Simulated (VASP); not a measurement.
# Zn5O3 (P-43m) in VASP: single point with PBE

Aim: the single point of Zn5O3 with PBE.

All numbers are computed with VASP 6.6.1; they aren't measurements. Logs are shortened: lines on timing, memory, paths and dates and some standing lists are left out, and cuts for length are marked.

**1. The cell of the first run**

It takes space group P-43m (No. 215, cubic). Conventional cell: a = 4.675 Å, b = 4.675 Å, c = 4.675 Å, α = 90.00°, β = 90.00°, γ = 90.00°. Zn (site symmetry 3m) has 3 O at 2.21 Å and 4 Zn at 2.45 to 2.60 Å within 2.9 Å. Zn (site symmetry -43m) has 6 O at 2.34 Å and 4 Zn at 2.45 Å within 3.1 Å. Within 2.9 Å of O (site symmetry -42m) lie 6 Zn at 2.21 to 2.34 Å.

The cell was generated, and may not be a known phase.

**2. Single point, PBE**

File INCAR:

```
SYSTEM = Zn5O3
PREC = Accurate ; ENCUT = 600
EDIFF = 1E-6 ; ISMEAR = 0
SIGMA = 0.2 ; LREAL = .False.
LASPH = .True. ; NELM = 120
ALGO = Normal ; ISIF = 2
LWAVE = .False. ; LCHARG = .False.
GGA = PE ; NBANDS = 49
GGA_COMPAT = .False.
```

File KPOINTS:

```
Automatic mesh
0
Gamma
  3 3 3
  0 0 0
```

File POSCAR:

```
Zn5O3
1.0
    4.6750094144      0.0000000000      0.0000000000
    0.0000000000      4.6750094144      0.0000000000
    0.0000000000      0.0000000000      4.6750094144
Zn O
5 3
Direct
    0.8030904822      0.8030904822      0.8030904822
    0.1969095178      0.1969095178      0.8030904822
    0.1969095178      0.8030904822      0.1969095178
    0.8030904822      0.1969095178      0.1969095178
    0.5000000000      0.5000000000      0.5000000000
    0.0000000000      0.5000000000      0.5000000000
    0.5000000000      0.0000000000      0.5000000000
    0.5000000000      0.5000000000      0.0000000000
```

Potentials or basis: VASP PAW PBE potentials, release 64 (Zn, O).

Run with:

```bash
$ cat potpaw_PBE.64/Zn/POTCAR potpaw_PBE.64/O/POTCAR > POTCAR
$ mpirun -np 1 vasp_std > vasp.out
```

OUTCAR:

```text
SYSTEM = Zn5O3
   PREC = Accurate
   ENCUT = 600
   EDIFF = 1E-6
   ISMEAR = 0
   LREAL = .False.
   LASPH = .True.
   NELM = 120
   ISIF = 2
   GGA = PE

 ion  position               nearest neighbor table
   1  0.803  0.803  0.803-   6 2.21   7 2.21   8 2.21   5 2.45   3 2.60   4 2.60   2 2.60
   2  0.197  0.197  0.803-   6 2.21   7 2.21   8 2.21   5 2.45   3 2.60   4 2.60   1 2.60
   3  0.197  0.803  0.197-   6 2.21   7 2.21   8 2.21   5 2.45   2 2.60   4 2.60   1 2.60
   4  0.803  0.197  0.197-   6 2.21   7 2.21   8 2.21   5 2.45   2 2.60   3 2.60   1 2.60
   5  0.500  0.500  0.500-   6 2.34   7 2.34   8 2.34   8 2.34   7 2.34   6 2.34   3 2.45   4 2.45
                             1 2.45   2 2.45
   6  0.000  0.500  0.500-   1 2.21   2 2.21   3 2.21   4 2.21   5 2.34   5 2.34
   7  0.500  0.000  0.500-   1 2.21   2 2.21   3 2.21   4 2.21   5 2.34   5 2.34
   8  0.500  0.500  0.000-   1 2.21   2 2.21   3 2.21   4 2.21   5 2.34   5 2.34

  LATTYP: Found a simple cubic cell.
 ALAT       =     4.6750094144

  Lattice vectors:

 A1 = (   4.6750094144,   0.0000000000,   0.0000000000)
 A2 = (   0.0000000000,   4.6750094144,   0.0000000000)
 A3 = (   0.0000000000,   0.0000000000,   4.6750094144)

Analysis of symmetry for initial positions (statically):
=====================================================================
 Subroutine PRICEL returns:
 Original cell was already a primitive cell.

 Routine SETGRP: Setting up the symmetry group for a
 simple cubic supercell.

 Subroutine GETGRP returns: Found 24 space group operations
 (whereof 24 operations were pure point group operations)
 out of a pool of 48 trial point group operations.

The static configuration has the point symmetry T_d .

Analysis of symmetry for dynamics (positions and initial velocities):
=====================================================================
 Subroutine PRICEL returns:
 Original cell was already a primitive cell.

 Routine SETGRP: Setting up the symmetry group for a
 simple cubic supercell.

 Subroutine GETGRP returns: Found 24 space group operations
 (whereof 24 operations were pure point group operations)
 out of a pool of 48 trial point group operations.

The dynamic configuration has the point symmetry T_d .

 Subroutine INISYM returns: Found 24 space group operations
 (whereof 24 operations are pure point group operations),
 and found     1 'primitive' translations

----------------------------------------------------------------------------------------

                                     Primitive cell

  volume of cell :     102.1757

  direct lattice vectors                    reciprocal lattice vectors
     4.675009414  0.000000000  0.000000000     0.213903313  0.000000000  0.000000000
     0.000000000  4.675009414  0.000000000     0.000000000  0.213903313  0.000000000
     0.000000000  0.000000000  4.675009414     0.000000000  0.000000000  0.213903313

  length of vectors
     4.675009414  4.675009414  4.675009414     0.213903313  0.213903313  0.213903313

  position of ions in fractional coordinates (direct lattice)
     0.803090482  0.803090482  0.803090482
     0.196909518  0.196909518  0.803090482
     0.196909518  0.803090482  0.196909518
     0.803090482  0.196909518  0.196909518
     0.500000000  0.500000000  0.500000000
     0.000000000  0.500000000  0.500000000
     0.500000000  0.000000000  0.500000000
     0.500000000  0.500000000  0.000000000

  ion indices of the primitive-cell ions
   primitive index   ion index
                 1           1
                 2           2
                 3           3
                 4           4
                 5           5
                 6           6
                 7           7
                 8           8

----------------------------------------------------------------------------------------

 KPOINTS: Automatic mesh

Automatic generation of k-mesh.
 Grid dimensions read from file:
 generate k-points for:    3    3    3

 Generating k-lattice:

  Cartesian coordinates                     Fractional coordinates (reciprocal lattice)
     0.071301104  0.000000000  0.000000000     0.333333333  0.000000000  0.000000000
     0.000000000  0.071301104  0.000000000     0.000000000  0.333333333  0.000000000
     0.000000000  0.000000000  0.071301104     0.000000000  0.000000000  0.333333333

  Length of vectors
     0.071301104  0.071301104  0.071301104

  Shift w.r.t. Gamma in fractional coordinates (k-lattice)
     0.000000000  0.000000000  0.000000000

 Subroutine IBZKPT returns following result:
 ===========================================

 Found      4 irreducible k-points:

 Following reciprocal coordinates:
            Coordinates               Weight
  0.000000  0.000000  0.000000      1.000000
  0.333333  0.000000  0.000000      6.000000
  0.333333  0.333333  0.000000     12.000000
  0.333333  0.333333  0.333333      8.000000
   k-points           NKPTS =      4   k-points in BZ     NKDIM =      4   number of bands    NBANDS=     49
   number of dos      NEDOS =    301   number of ions     NIONS =      8
   total plane-waves  NPLWV =  64000
   dimension x,y,z NGX =    40 NGY =   40 NGZ =   40
   dimension x,y,z NGXF=    80 NGYF=   80 NGZF=   80
   ions per type =               5   3
   NGX,Y,Z   is equivalent  to a cutoff of  14.22, 14.22, 14.22 a.u.
   NGXF,Y,Z  is equivalent  to a cutoff of  28.45, 28.45, 28.45 a.u.
 SYSTEM =  Zn5O3
   PREC   = accura    normal or accurate (medium, high low for compatibility)
   ISTART =      0    job   : 0-new  1-cont  2-samecut
   ICHARG =      2    charge: 1-file 2-atom 10-const
   ISPIN  =      1    spin polarized calculation?
   LNONCOLLINEAR =      F non collinear calculations
   LSORBIT =      F    spin-orbit coupling
   LASPH  =      T    aspherical Exc in radial PAW
   ENCUT  =  600.0 eV  44.10 Ry    6.64 a.u.   9.34  9.34  9.34*2*pi/ulx,y,z
   NELM   =    120;   NELMIN=  2; NELMDL= -5     # of ELM steps
   EDIFF  = 0.1E-05   stopping-criterion for ELM
   LREAL  =      F    real-space projection
   EDIFFG = 0.1E-04   stopping-criterion for IOM
   NSW    =      0    number of steps for IOM
   IBRION =     -1    ionic relax: 0-MD 1-quasi-New 2-CG
   NFREE  =      0    steps in history (QN), initial steepest desc. (CG)
   ISIF   =      2    stress and relaxation
   ISYM   =      2    0-nonsym 1-usesym 2-fastsym
   POTIM  = 0.5000    time-step for ionic-motion
   TEBEG  =    0.0;   TEEND  =   0.0 temperature during run
   PSTRESS=    0.0 pullay stress
   NELECT =      78.0000    total number of electrons
   NUPDOWN=      -1.0000    fix difference up-down
   EMIN   =  10.00;   EMAX   =-10.00  energy-range for DOS
   EFERMI =   0.00;   METHOD = LEGACY
   ISMEAR =     0;   SIGMA  =   0.20  broadening in eV -4-tet -1-fermi 0-gaus
   EFERMI_NEDOS =   21; number of points for ismear=-14 and -15
   IALGO  =     38    algorithm
   IMIX   =      4    mixing-type and parameters
     AMIX     =   0.40;   BMIX     =  1.00
     AMIX_MAG =   1.60;   BMIX_MAG =  1.00
  volume/ion in A,a.u.               =      12.77        86.19
  Fermi-wavevector in a.u.,A,eV,Ry     =   1.496203  2.827414 30.458324  2.238624
  Thomas-Fermi vector in A             =   2.608250
   LORBIT       =      0    0 simple, 1 ext, 2 COOP (PROOUT), +10 PAW based schemes
   GGA     = PE    functional components
   LHFCALC =     F    Hartree Fock is set to
   AEXX    =    0.0000 exact exchange contribution
   IVDW    =     0    specifies the selected vdW correction
   LEPSILON=     F    determine dielectric tensor
   LRPA    =     F    only Hartree local field effects (RPA)
 non-spin polarized calculation
 Gauss-broadening in eV      SIGMA  =   0.20
  energy-cutoff  :      600.00
  volume of cell :      102.18
 maximum number of plane-waves:      3431
 NGX is ok and might be reduce to    40

 number of electron      78.0000038 magnetization

 Free energy of the ion-electron system (eV)
  ---------------------------------------------------
  ext. energy  EPLUGINS =         0.00000000
  ---------------------------------------------------
  free energy    TOTEN  =       -25.24815254 eV

  energy without entropy =      -25.24515926  energy(sigma->0) =      -25.24665590

 E-fermi :   3.4388     XC(G=0): -11.2508

 val. band max:        3.0834271195   @ k =   0.3333   0.3333   0.3333
 cond. band min:       3.8128396690   @ k =   0.3333   0.3333   0.0000
 fundamental gap:      0.7294125494
 Fermi energy:         3.4387954454

 k-point     1 :       0.0000    0.0000    0.0000
  band No.  band energies     occupation
      1     -16.1193      2.00000
      2     -15.4197      2.00000
      3     -15.4197      2.00000
      4      -5.2012      2.00000
      5      -5.0341      2.00000
      6      -5.0341      2.00000
[... 41 lines left out ...]
     48       9.8601      0.00000
     49      11.5541      0.00000

 k-point     2 :       0.3333    0.0000    0.0000
  band No.  band energies     occupation
      1     -15.9605      2.00000
      2     -15.5445      2.00000
      3     -15.4168      2.00000
      4      -5.3309      2.00000
      5      -5.2914      2.00000
      6      -4.9486      2.00000
[... 41 lines left out ...]
     48      10.8632      0.00000
     49      11.8796      0.00000

 k-point     3 :       0.3333    0.3333    0.0000
  band No.  band energies     occupation
      1     -15.8243      2.00000
      2     -15.5557      2.00000
      3     -15.4944      2.00000
      4      -5.4884      2.00000
      5      -5.2713      2.00000
      6      -5.0305      2.00000
[... 41 lines left out ...]
     48      10.3645      0.00000
     49      10.7302      0.00000

 k-point     4 :       0.3333    0.3333    0.3333
  band No.  band energies     occupation
      1     -15.7235      2.00000
      2     -15.5474      2.00000
      3     -15.5474      2.00000
      4      -5.7309      2.00000
      5      -5.1646      2.00000
      6      -5.0304      2.00000
[... 41 lines left out ...]
     48      10.3063      0.00000
     49      12.1242      0.00000

------------------------ aborting loop because EDIFF is reached ----------------------------------------

  FORCE on cell =-STRESS in cart. coord.  units (eV):
  Direction    XX          YY          ZZ          XY          YZ          ZX
  --------------------------------------------------------------------------------------
  -------------------------------------------------------------------------------------
  Total       -0.0575106     -0.0575106     -0.0575106     -0.0000000     -0.0000000     -0.0000000
  in kB       -0.9018009     -0.9018009     -0.9018009     -0.0000000     -0.0000000     -0.0000000
  external PRESSURE =      -0.9018009 kB  Pullay stress =       0.0000000 kB

 VOLUME and BASIS-vectors are now :
 -----------------------------------------------------------------------------
  energy-cutoff  :      600.00
  volume of cell :      102.18
      direct lattice vectors                 reciprocal lattice vectors
     4.675009414  0.000000000  0.000000000     0.213903313  0.000000000  0.000000000
     0.000000000  4.675009414  0.000000000     0.000000000  0.213903313  0.000000000
     0.000000000  0.000000000  4.675009414     0.000000000  0.000000000  0.213903313

 POSITION                                       TOTAL-FORCE (eV/Angst)
 -----------------------------------------------------------------------------------
      3.75446      3.75446      3.75446         0.021203      0.021203      0.021203
      0.92055      0.92055      3.75446        -0.021203     -0.021203      0.021203
      0.92055      3.75446      0.92055        -0.021203      0.021203     -0.021203
      3.75446      0.92055      0.92055         0.021203     -0.021203     -0.021203
      2.33750      2.33750      2.33750        -0.000000      0.000000      0.000000
      0.00000      2.33750      2.33750        -0.000000      0.000000     -0.000000
      2.33750      0.00000      2.33750        -0.000000      0.000000     -0.000000
      2.33750      2.33750      0.00000        -0.000000      0.000000      0.000000
 -----------------------------------------------------------------------------------
    total drift:                               -0.000000     -0.000000     -0.000000

  FREE ENERGIE OF THE ION-ELECTRON SYSTEM (eV)
  ---------------------------------------------------
  free  energy   TOTEN  =       -25.2481525394 eV

  energy  without entropy=      -25.2451592595  energy(sigma->0) =      -25.24665590
```

Run time: 39 s. Hardware: 1 thread of Intel Xeon 8481C, shared host; peak memory 0.24 GiB.

What came out:

```
Free energy            : -25.2482 eV
Pressure               : -0.1 GPa
Largest force          : 0.037 eV/Å
Band gap on the k mesh : 0.73 eV (least direct gap 0.90 eV)
```

Forces in eV/Å, atoms in the order of the input:
```
Zn   0.021  0.021  0.021
Zn  -0.021 -0.021  0.021
Zn  -0.021  0.021 -0.021
Zn   0.021 -0.021 -0.021
Zn   0.000  0.000  0.000
O    0.000  0.000  0.000
O    0.000  0.000  0.000
O    0.000  0.000  0.000
```

Caveat: the k points lie up to 0.45 Å⁻¹ apart; an odd mesh through Γ misses points on the zone boundary, where band edges can lie.
